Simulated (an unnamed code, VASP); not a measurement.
# Two plane-wave programs on GaAg3S2

```
Ga Ag S
1.0
     5.52224    0.00000    0.00000
    -2.76112    4.78240    0.00000
     0.00000    0.00000    7.37325
Ga Ag S
1 3 2
Direct
  0.00000 0.00000 0.50000
  0.50000 0.00000 0.00000
  0.00000 0.50000 0.00000
  0.50000 0.50000 0.00000
  0.00000 0.00000 0.21337
  0.00000 0.00000 0.78663
```

Alike in both runs: task single point; functional PBE; k mesh 6 × 6 × 4; occupations gaussian, width 0.1 eV; collinear spin.

```csv
,VASP,unnamed code
version,VASP 6.6.1,unnamed code
potentials or method,"VASP PAW PBE potentials, release 64 (Ga_d, Ag, S)","scalar-relativistic, plane waves, PAW"
plane-wave cutoff (eV),500,420
valence electrons in the cell,58,82
```

```csv
,VASP,unnamed code,unnamed code less VASP
gap on the k mesh at the Fermi level (eV),none,none,-
pressure (GPa),0.0,0.1,+0.08
"traceless stress, the component that is largest in VASP (GPa)",-0.16,-0.05,+0.107
rms of the force components (eV/Å),0.017,0.002,-0.0154
net moment per atom (μB),0.00,0.00,0.000
```

Atom by atom the forces differ by 0.015 eV/Å (rms over components). A gap of «none» marks a metal or a gap that the smearing closes. VASP's potentials hold 58 valence electrons a cell and the unnamed code's 82, so a difference there can come from the potentials and not from the codes. The unnamed code's warnings: seeded moment not kept.

How long it took:

- unnamed code: 23 s of wall time on 1 thread of an AMD EPYC 7R13 (Zen 3), started by `dft run input.yaml --threads 1 --pin off --max-ram 2560MiB --backend cpu --events-out ev --progress --plain --runs-dir out`.

Each time is that of a single run on a host shared with other jobs, which can slow it. A run may also have computed things that aren't shown. The unnamed code was a development build.
